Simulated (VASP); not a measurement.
# B (Pnma) in VASP: single point with PBE

Aim: the single point of B with PBE.

Program: VASP 6.6.1. These are calculated values, not measurements. Logs are shortened: lines on timing, memory, paths and dates and some standing lists are left out, and cuts for length are marked.

### Step 1. The cell of the first run

The typed cell holds 4 atoms: a = 2.954 Å, b = 3.948 Å, c = 2.211 Å, α = 90.00°, β = 90.00°, γ = 90.00°.

### Step 2. Single point, PBE

INCAR

```
ALGO = Normal
EDIFF = 1E-6
ENCUT = 500
GGA = PE
GGA_COMPAT = False
ISIF = 2
ISMEAR = 0
LASPH = True
LCHARG = False
LREAL = False
LWAVE = False
NBANDS = 14
NELM = 120
PREC = Accurate
SIGMA = 0.1
```

KPOINTS

```
k-points
0
Gamma
  6 4 8
```

POSCAR

```
B
1.0
    2.9538031915      0.0000000000      0.0000000000
    0.0000000000      3.9475315256      0.0000000000
    0.0000000000      0.0000000000      2.2108815774
B
4
Direct
    0.0592536145      0.2500000000      0.4998858248
    0.9407463855      0.7500000000      0.5001141752
    0.4407463855      0.7500000000     -0.0001141752
    0.5592536145      0.2500000000      1.0001141752
```

Potentials or basis: VASP PAW PBE potentials, release 64 (B).

The run is started by

```bash
cat potpaw_PBE.64/B/POTCAR > POTCAR
mpirun -np 1 vasp_std > vasp.out
```

OUTCAR:

```text
EDIFF = 1E-6
   ENCUT = 500
   GGA = PE
   ISIF = 2
   ISMEAR = 0
   LASPH = True
   LREAL = False
   NELM = 120
   PREC = Accurate

 ion  position               nearest neighbor table
   1  0.059  0.250  0.500-   4 1.84   4 1.84   4 1.85   4 1.85   2 2.00   2 2.00
   2  0.941  0.750  0.500-   3 1.84   3 1.84   3 1.85   3 1.85   1 2.00   1 2.00
   3  0.441  0.750  1.000-   2 1.84   2 1.84   2 1.85   2 1.85   4 2.00   4 2.00
   4  0.559  0.250  0.000-   1 1.84   1 1.84   1 1.85   1 1.85   3 2.00   3 2.00

  LATTYP: Found a simple orthorhombic cell.
 ALAT       =     2.2108815774
 B/A-ratio  =     1.3360295828
 C/A-ratio  =     1.7855011168

  Lattice vectors:

 A1 = (   0.0000000000,   0.0000000000,   2.2108815774)
 A2 = (   2.9538031915,   0.0000000000,   0.0000000000)
 A3 = (   0.0000000000,   3.9475315256,   0.0000000000)

Analysis of symmetry for initial positions (statically):
=====================================================================
 Subroutine PRICEL returns:
 Original cell was already a primitive cell.

 Routine SETGRP: Setting up the symmetry group for a
 simple orthorhombic supercell.

 Subroutine GETGRP returns: Found  8 space group operations
 (whereof  2 operations were pure point group operations)
 out of a pool of  8 trial point group operations.

The static configuration has the point symmetry S_2 .
 The point group associated with its full space group is D_2h.

Analysis of symmetry for dynamics (positions and initial velocities):
=====================================================================
 Subroutine PRICEL returns:
 Original cell was already a primitive cell.

 Routine SETGRP: Setting up the symmetry group for a
 simple orthorhombic supercell.

 Subroutine GETGRP returns: Found  8 space group operations
 (whereof  2 operations were pure point group operations)
 out of a pool of  8 trial point group operations.

The dynamic configuration has the point symmetry S_2 .
 The point group associated with its full space group is D_2h.

 Subroutine INISYM returns: Found  8 space group operations
 (whereof  2 operations are pure point group operations),
 and found     1 'primitive' translations

----------------------------------------------------------------------------------------

                                     Primitive cell

  volume of cell :      25.7794

  direct lattice vectors                    reciprocal lattice vectors
     2.953803192  0.000000000  0.000000000     0.338546591  0.000000000  0.000000000
     0.000000000  3.947531526  0.000000000     0.000000000  0.253322866  0.000000000
     0.000000000  0.000000000  2.210881577     0.000000000  0.000000000  0.452308260

  length of vectors
     2.953803192  3.947531526  2.210881577     0.338546591  0.253322866  0.452308260

  position of ions in fractional coordinates (direct lattice)
     0.059253615  0.250000000  0.499885825
     0.940746385  0.750000000  0.500114175
     0.440746385  0.750000000  0.999885825
     0.559253615  0.250000000  0.000114175

  ion indices of the primitive-cell ions
   primitive index   ion index
                 1           1
                 2           2
                 3           3
                 4           4

----------------------------------------------------------------------------------------

 KPOINTS: k-points

Automatic generation of k-mesh.
 Grid dimensions read from file:
 generate k-points for:    6    4    8

 Generating k-lattice:

  Cartesian coordinates                     Fractional coordinates (reciprocal lattice)
     0.056424432  0.000000000  0.000000000     0.166666667  0.000000000  0.000000000
     0.000000000  0.063330717  0.000000000     0.000000000  0.250000000  0.000000000
     0.000000000  0.000000000  0.056538533     0.000000000  0.000000000  0.125000000

  Length of vectors
     0.056424432  0.063330717  0.056538533

  Shift w.r.t. Gamma in fractional coordinates (k-lattice)
     0.000000000  0.000000000  0.000000000

 Subroutine IBZKPT returns following result:
 ===========================================

 Found     60 irreducible k-points:

 Following reciprocal coordinates:
            Coordinates               Weight
  0.000000  0.000000  0.000000      1.000000
  0.166667  0.000000  0.000000      2.000000
  0.333333  0.000000  0.000000      2.000000
  0.500000  0.000000  0.000000      1.000000
  0.000000  0.250000  0.000000      2.000000
  0.166667  0.250000  0.000000      4.000000
[... 16 lines left out ...]
  0.333333  0.500000  0.125000      4.000000
  0.500000  0.500000  0.125000      2.000000
 [... further k-points ...]
   k-points           NKPTS =     60   k-points in BZ     NKDIM =     60   number of bands    NBANDS=     14
   number of dos      NEDOS =    301   number of ions     NIONS =      4
   total plane-waves  NPLWV =  11520
   dimension x,y,z NGX =    24 NGY =   30 NGZ =   16
   dimension x,y,z NGXF=    48 NGYF=   60 NGZF=   32
   ions per type =               4
   NGX,Y,Z   is equivalent  to a cutoff of  13.51, 12.63, 12.03 a.u.
   NGXF,Y,Z  is equivalent  to a cutoff of  27.02, 25.27, 24.06 a.u.
 SYSTEM =  unknown system
   PREC   = accura    normal or accurate (medium, high low for compatibility)
   ISTART =      0    job   : 0-new  1-cont  2-samecut
   ICHARG =      2    charge: 1-file 2-atom 10-const
   ISPIN  =      1    spin polarized calculation?
   LNONCOLLINEAR =      F non collinear calculations
   LSORBIT =      F    spin-orbit coupling
   LASPH  =      T    aspherical Exc in radial PAW
   ENCUT  =  500.0 eV  36.75 Ry    6.06 a.u.   5.39  7.20  4.03*2*pi/ulx,y,z
   NELM   =    120;   NELMIN=  2; NELMDL= -5     # of ELM steps
   EDIFF  = 0.1E-05   stopping-criterion for ELM
   LREAL  =      F    real-space projection
   EDIFFG = 0.1E-04   stopping-criterion for IOM
   NSW    =      0    number of steps for IOM
   IBRION =     -1    ionic relax: 0-MD 1-quasi-New 2-CG
   NFREE  =      0    steps in history (QN), initial steepest desc. (CG)
   ISIF   =      2    stress and relaxation
   ISYM   =      2    0-nonsym 1-usesym 2-fastsym
   POTIM  = 0.5000    time-step for ionic-motion
   TEBEG  =    0.0;   TEEND  =   0.0 temperature during run
   PSTRESS=    0.0 pullay stress
   NELECT =      12.0000    total number of electrons
   NUPDOWN=      -1.0000    fix difference up-down
   EMIN   =  10.00;   EMAX   =-10.00  energy-range for DOS
   EFERMI =   0.00;   METHOD = LEGACY
   ISMEAR =     0;   SIGMA  =   0.10  broadening in eV -4-tet -1-fermi 0-gaus
   EFERMI_NEDOS =   21; number of points for ismear=-14 and -15
   IALGO  =     38    algorithm
   IMIX   =      4    mixing-type and parameters
     AMIX     =   0.40;   BMIX     =  1.00
     AMIX_MAG =   1.60;   BMIX_MAG =  1.00
  volume/ion in A,a.u.               =       6.44        43.49
  Fermi-wavevector in a.u.,A,eV,Ry     =   1.268755  2.397599 21.901825  1.609739
  Thomas-Fermi vector in A             =   2.401833
   LORBIT       =      0    0 simple, 1 ext, 2 COOP (PROOUT), +10 PAW based schemes
   GGA     = PE    functional components
   LHFCALC =     F    Hartree Fock is set to
   AEXX    =    0.0000 exact exchange contribution
   IVDW    =     0    specifies the selected vdW correction
   LEPSILON=     F    determine dielectric tensor
   LRPA    =     F    only Hartree local field effects (RPA)
 non-spin polarized calculation
 Gauss-broadening in eV      SIGMA  =   0.10
  energy-cutoff  :      500.00
  volume of cell :       25.78
 maximum number of plane-waves:       668
 NGX is ok and might be reduce to    24

 number of electron      12.0000000 magnetization

 Free energy of the ion-electron system (eV)
  ---------------------------------------------------
  ext. energy  EPLUGINS =         0.00000000
  ---------------------------------------------------
  free energy    TOTEN  =       -22.80934473 eV

  energy without entropy =      -22.80282992  energy(sigma->0) =      -22.80608733

 E-fermi :   8.2123     XC(G=0): -12.5503

 val. band max:        8.0403632825   @ k =   0.1667   0.2500   0.5000
 cond. band min:       8.2142230416   @ k =   0.3333   0.5000   0.3750
 fundamental gap:      0.1738597591
 Fermi energy:         8.2123087518

 k-point     1 :       0.0000    0.0000    0.0000
  band No.  band energies     occupation
      1      -8.7270      2.00000
      2      -1.2581      2.00000
      3      -0.4714      2.00000
      4       2.4762      2.00000
      5       5.2801      2.00000
      6      11.0907      0.00000
      7      11.4288      0.00000
      8      11.9035      0.00000
      9      15.7005      0.00000
     10      17.4916      0.00000
     11      17.8199      0.00000
     12      18.0358      0.00000
     13      22.7281      0.00000
     14      23.2667      0.00000

 k-point     2 :       0.1667    0.0000    0.0000
  band No.  band energies     occupation
      1      -8.3505      2.00000
      2      -0.8114      2.00000
      3      -0.1933      2.00000
      4       0.2610      2.00000
      5       5.3396      2.00000
      6       9.1356      0.00000
      7      12.3374      0.00000
      8      12.7153      0.00000
      9      16.1156      0.00000
     10      18.3811      0.00000
     11      19.2309      0.00000
     12      20.0038      0.00000
     13      21.5389      0.00000
     14      23.1487      0.00000

 k-point     3 :       0.3333    0.0000    0.0000
  band No.  band energies     occupation
      1      -7.2236      2.00000
      2      -2.8016      2.00000
      3       0.5210      2.00000
      4       0.6397      2.00000
      5       3.7759      2.00000
      6       5.6741      2.00000
      7      13.6270      0.00000
      8      16.7623      0.00000
      9      17.3427      0.00000
     10      18.5020      0.00000
     11      19.3660      0.00000
     12      21.6907      0.00000
     13      21.8162      0.00000
     14      22.6190      0.00000

 k-point     4 :       0.5000    0.0000    0.0000
  band No.  band energies     occupation
      1      -5.3588      2.00000
      2      -5.3588      2.00000
      3       2.0052      2.00000
      4       2.0052      2.00000
      5       2.7096      2.00000
      6       2.7096      2.00000
      7      15.7254      0.00000
      8      15.7254      0.00000
      9      19.3098      0.00000
     10      19.3098      0.00000
     11      20.3435      0.00000
     12      20.3435      0.00000
     13      20.7626      0.00000
     14      20.7626      0.00000

 k-point     5 :       0.0000    0.2500    0.0000
  band No.  band energies     occupation
      1      -8.2356      2.00000
      2      -4.3148      2.00000
      3       2.8448      2.00000
      4       3.5299      2.00000
      5       4.8617      2.00000
      6      10.6336      0.00000
      7      11.0917      0.00000
      8      12.3236      0.00000
      9      14.4299      0.00000
     10      14.9427      0.00000
     11      18.0234      0.00000
[... 276 lines left out ...]
 k-point    22 :       0.1667    0.5000    0.1250
  band No.  band energies     occupation
      1      -6.0045      2.00000
      2      -6.0045      2.00000
      3       2.3771      2.00000
      4       2.3771      2.00000
      5       9.3305      0.00000
      6       9.3305      0.00000
      7      11.2502      0.00000
      8      11.2502      0.00000
      9      12.6684      0.00000
     10      12.6684      0.00000
     11      19.7425      0.00000
     12      19.7425      0.00000
     13      20.9217      0.00000
     14      20.9217      0.00000

 k-point    23 :       0.3333    0.5000    0.1250
  band No.  band energies     occupation
      1      -4.8854      2.00000
      2      -4.8854      2.00000
      3      -0.5401      2.00000
      4      -0.5401      2.00000
      5      10.1430      0.00000
      6      10.1430      0.00000
      7      11.6895      0.00000
      8      11.6895      0.00000
      9      14.6498      0.00000
     10      14.6498      0.00000
     11      18.0911      0.00000
     12      18.0911      0.00000
     13      20.8859      0.00000
     14      20.8859      0.00000

 k-point    24 :       0.5000    0.5000    0.1250
  band No.  band energies     occupation
      1      -3.0428      2.00000
      2      -3.0428      2.00000
      3      -3.0428      2.00000
      4      -3.0428      2.00000
      5      11.2175      0.00000
      6      11.2175      0.00000
      7      11.2175      0.00000
      8      11.2175      0.00000
      9      15.8658      0.00000
     10      15.8658      0.00000
     11      15.8658      0.00000
     12      15.8658      0.00000
     13      24.1265      0.00000
     14      24.1265      0.00000

 [... further k-points ...]

------------------------ aborting loop because EDIFF is reached ----------------------------------------

  FORCE on cell =-STRESS in cart. coord.  units (eV):
  Direction    XX          YY          ZZ          XY          YZ          ZX
  --------------------------------------------------------------------------------------
  -------------------------------------------------------------------------------------
  Total        0.0096485      0.0208026     -0.0134338      0.0000000      0.0000000      0.0000000
  in kB        0.5996495      1.2928696     -0.8349026      0.0000000      0.0000000      0.0000000
  external PRESSURE =       0.3525389 kB  Pullay stress =       0.0000000 kB

 VOLUME and BASIS-vectors are now :
 -----------------------------------------------------------------------------
  energy-cutoff  :      500.00
  volume of cell :       25.78
      direct lattice vectors                 reciprocal lattice vectors
     2.953803192  0.000000000  0.000000000     0.338546591  0.000000000  0.000000000
     0.000000000  3.947531526  0.000000000     0.000000000  0.253322866  0.000000000
     0.000000000  0.000000000  2.210881577     0.000000000  0.000000000  0.452308260

 POSITION                                       TOTAL-FORCE (eV/Angst)
 -----------------------------------------------------------------------------------
      0.17502      0.98688      1.10519         0.001276     -0.000000      0.000626
      2.77878      2.96065      1.10569        -0.001276      0.000000     -0.000626
      1.30188      2.96065      2.21063        -0.001276      0.000000      0.000626
      1.65193      0.98688      0.00025         0.001276      0.000000     -0.000626
 -----------------------------------------------------------------------------------
    total drift:                                0.000000      0.000000      0.000000

  FREE ENERGIE OF THE ION-ELECTRON SYSTEM (eV)
  ---------------------------------------------------
  free  energy   TOTEN  =       -22.8093447276 eV

  energy  without entropy=      -22.8028299236  energy(sigma->0) =      -22.80608733
```

Wall time 7.8 s (1 thread of Intel Xeon Platinum 8375C at 2.90GHz (Ice Lake), shared host); peak memory 0.13 GiB.

What came out:

| Quantity | Value |
| --- | --- |
| Free energy | -22.8093 eV |
| Pressure | 0.0 GPa |
| Band gap on the k mesh | zero (bands 6 and 7 overlap by 7.14 eV) |

Stress tensor (GPa, compression positive):
```
 0.06  0.00  0.00
 0.00  0.13  0.00
 0.00  0.00 -0.08
```

Caveat: the k points lie up to 0.40 Å⁻¹ apart, too coarse for converged energies and pressures of a metal.

The gap in the log of VASP goes by the Fermi energy; the results here count the filled bands.